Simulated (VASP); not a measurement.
AgCl: vibrations by perturbation theory with PBEsol

Crystal: AgCl.

```
Ag Cl
1.0
     3.99762    0.00000    0.00000
    -1.99881    3.46204    0.00000
     0.00000    0.00000    5.91131
Ag Cl
2 2
Direct
  0.00000 0.00000 0.00000
  0.00000 0.00000 0.50000
  0.33333 0.66667 0.25000
  0.66667 0.33333 0.75000
```

```yaml
Program: VASP 6.6.1
Task: vibrations by perturbation theory
Functional: PBEsol
Potentials_or_basis: VASP PAW PBE potentials, release 64 (Ag, Cl)
Cutoff: 520 eV
k_mesh: 6 × 6 × 4
Occupations: gaussian, width 0.01 eV
Spin: no spin polarisation
Dipole_correction: no
Further_INCAR_settings: ALGO = Normal; EDIFF = 1e-08; NBANDS = 26; IBRION = 8; NSW = 1
```

```yaml
Electronic_dielectric_tensor_diagonal: 5.48, 5.48, 5.35
Born_charges_mean_of_the_diagonal: Ag +1.41; Cl -1.41 e
Highest_phonon_frequency_at_Γ_LO-TO_splitting_left_out: 190 cm⁻¹
```

Phonon frequencies in cm⁻¹ (negative: imaginary):
```tsv
q point	frequencies
(0.000, 0.000, 0.000)	0 0 0 50 50 70 89 89 111 121 121 190
```

Electronic dielectric tensor:
```
5.48 0.00 0.00
0.00 5.48 0.00
0.00 0.00 5.35
```

Born effective charge tensors (e):
atom 1, Ag
```
1.47 0.00 0.00
0.00 1.47 0.00
0.00 0.00 1.31
```
atom 2, Ag
```
1.47 0.00 0.00
0.00 1.47 0.00
0.00 0.00 1.31
```
atom 3, Cl
```
-1.47  0.00  0.00
 0.00 -1.47  0.00
 0.00  0.00 -1.31
```
atom 4, Cl
```
-1.47  0.00  0.00
 0.00 -1.47  0.00
 0.00  0.00 -1.31
```

Wall time 13 min on 1 thread of AMD EPYC 9R14 (Zen 4), on a shared host, peak memory 0.4 GiB.
